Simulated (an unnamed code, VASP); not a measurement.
# Two plane-wave programs on NaLa

```
CELL_PARAMETERS angstrom
3.60625 0.00000 0.00000
-1.80313 3.12310 0.00000
0.00000 0.00000 6.48378
ATOMIC_POSITIONS crystal
La 0.33704 0.66761 0.50453
Na 0.00547 0.00303 0.00629
```

Change from the starting cell: atoms moved at random, drawn with an rms of 0.05 Å.

Alike in both runs: task single point; functional PBE; k mesh 9 × 9 × 4; occupations fermi-dirac, width 0.05 eV; no spin polarisation.

```csv
,VASP,unnamed code
version,VASP 6.6.1,unnamed code
potentials or method,"VASP PAW PBE potentials, release 64 (La, Na_sv)",unnamed-code PAW
plane-wave cutoff (eV),1130,420
valence electrons in the cell,20,20
```

VASP gave:

```
gap on the k mesh at the Fermi level (eV)                     : none
pressure (GPa)                                                : -0.2
traceless stress, the component that is largest in VASP (GPa) : 0.11
rms of the force components (eV/Å)                            : 0.009
```

Problem. Estimate the unnamed code's values.

Solution. gap on the k mesh at the Fermi level (eV): none; pressure (GPa): -0.1; traceless stress, the component that is largest in VASP (GPa): 0.13; rms of the force components (eV/Å): 0.009.

Atom by atom the forces differ by 0.000 eV/Å (rms over components). A gap of «none» marks a metal or a gap that the smearing closes.

Spin-orbit coupling is off throughout.

How long it took:

|  | VASP | unnamed code |
| --- | --- | --- |
| wall time | not given | 7.8 s |
| run on | 1 core | 2 threads |
| processor | Intel Xeon Platinum 8259CL (Skylake/Cascade Lake) | Arm Neoverse V1 |
| launch command | `mpirun -np 1 vasp_std > vasp.out` | `dft run input.yaml --threads 2 --pin off --max-ram 5120MiB --backend cpu --events-out ev --progress --plain --runs-dir out` |

Each run was timed once on a shared host, so it is rough. A run may also have computed things that aren't shown. The unnamed code was a development build. These times show the scale of the cost.
